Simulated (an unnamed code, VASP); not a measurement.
BaLiMnF in VASP and in the unnamed code

The input INCAR:

```
SYSTEM = BaLiMnF
ALGO = Normal ; EDIFF = 1E-7
EDIFFG = -0.01 ; ENCUT = 750
GGA = PE ; GGA_COMPAT = .False.
IBRION = 2 ; ISIF = 3
ISMEAR = -1 ; LASPH = .True.
LCHARG = .False. ; LREAL = .False.
LWAVE = .False. ; NELM = 120
NELMIN = 4 ; NSW = 60
PREC = Accurate ; SIGMA = 0.0391
```

KPOINTS

```
k-points
0
Gamma
  4 4 2
  0 0 0
```

Contents of POSCAR:

```
BaLiMnF
1.0
    4.1516350000      0.0000000000      0.0000000000
    0.0000000000      4.1516350000      0.0000000000
    0.0000000000      0.0000000000      9.4411560000
Ba Mn Li F
2 2 2 2
Direct
    0.2500000000      0.2500000000      0.3334300000
    0.7500000000      0.7500000000      0.6665700000
    0.2500000000      0.7500000000      0.0000000000
    0.7500000000      0.2500000000      0.0000000000
    0.7500000000      0.7500000000      0.1444000000
    0.2500000000      0.2500000000      0.8556000000
    0.2500000000      0.7500000000      0.5000000000
    0.7500000000      0.2500000000      0.5000000000
```

Input for the unnamed code:

```yaml
crystal:
  lattice:
    - [4.151635, 0.0, 0.0]
    - [0.0, 4.151635, 0.0]
    - [0.0, 0.0, 9.441156]
  atoms:
    - { symbol: Ba, position: [0.25, 0.25, 0.33343] }
    - { symbol: Ba, position: [0.75, 0.75, 0.66657] }
    - { symbol: Mn, position: [0.25, 0.75, 0.0] }
    - { symbol: Mn, position: [0.75, 0.25, 0.0] }
    - { symbol: Li, position: [0.75, 0.75, 0.1444] }
    - { symbol: Li, position: [0.25, 0.25, 0.8556] }
    - { symbol: F, position: [0.25, 0.75, 0.5] }
    - { symbol: F, position: [0.75, 0.25, 0.5] }
  symmetry: { tolerance: 0.0003 }
kpoints:
  mp_grid: { grid: [4, 4, 2], shift: [0, 0, 0] }
magnetization:
  spin_polarized: false
scf:
  occupations: { method: fermi_dirac, width: 0.0391 }
hamiltonian:
  pseudopotentials: { kind: paw }
  xc: pbe
basis:
  ecutwfc: 420
output:
  forces: true
  stress: true
  eigenvalues: true
  write_density: true
  write_potential: true
  elf: true
  volumetric_format: npy
relax:
  max_steps: 40
  cell: {}
```

Alike in both runs: task relaxation of cell and atoms; functional PBE; k mesh 4 × 4 × 2; occupations fermi-dirac, width 0.0391 eV; no spin polarisation.

|  | VASP | unnamed code |
| --- | --- | --- |
| version | VASP 6.6.1 | unnamed code |
| potentials or method | VASP PAW PBE potentials, release 64 (Ba_sv, Mn_pv, Li_sv, F), cutoff 750 eV | PAW plane waves |
| valence electrons in the cell | 66 | 70 |

|  | VASP | unnamed code | unnamed code less VASP |
| --- | --- | --- | --- |
| gap on the k mesh at the Fermi level, each at its own relaxed structure (eV) | none | none | - |
| relaxed volume (Å³/atom) | 20.32 | 20.08 | -0.234 |
| relaxed cell length with the largest relative difference (Å) | 4.115 | 4.097 | -0.0178 |

A gap of «none» marks a metal or a gap that the smearing closes. VASP's potentials hold 66 valence electrons a cell and the unnamed code's 70, so a difference there can come from the potentials and not from the codes.

The k mesh is coarse, so the values compare programs but aren't converged. Spin-orbit coupling is off throughout.

Cost of the runs:

- unnamed code: 67 s of wall time on 1 thread of an Intel Xeon Platinum 8259CL (Skylake/Cascade Lake), started by `dft run input.yaml --threads 1 --pin off --max-ram 2560MiB --backend cpu --events-out ev --progress --plain --runs-dir out`.

Each time is that of a single run on a shared host, so it is rough. The unnamed code's time covers its whole relaxation, of 9 steps. The unnamed code was a development build.
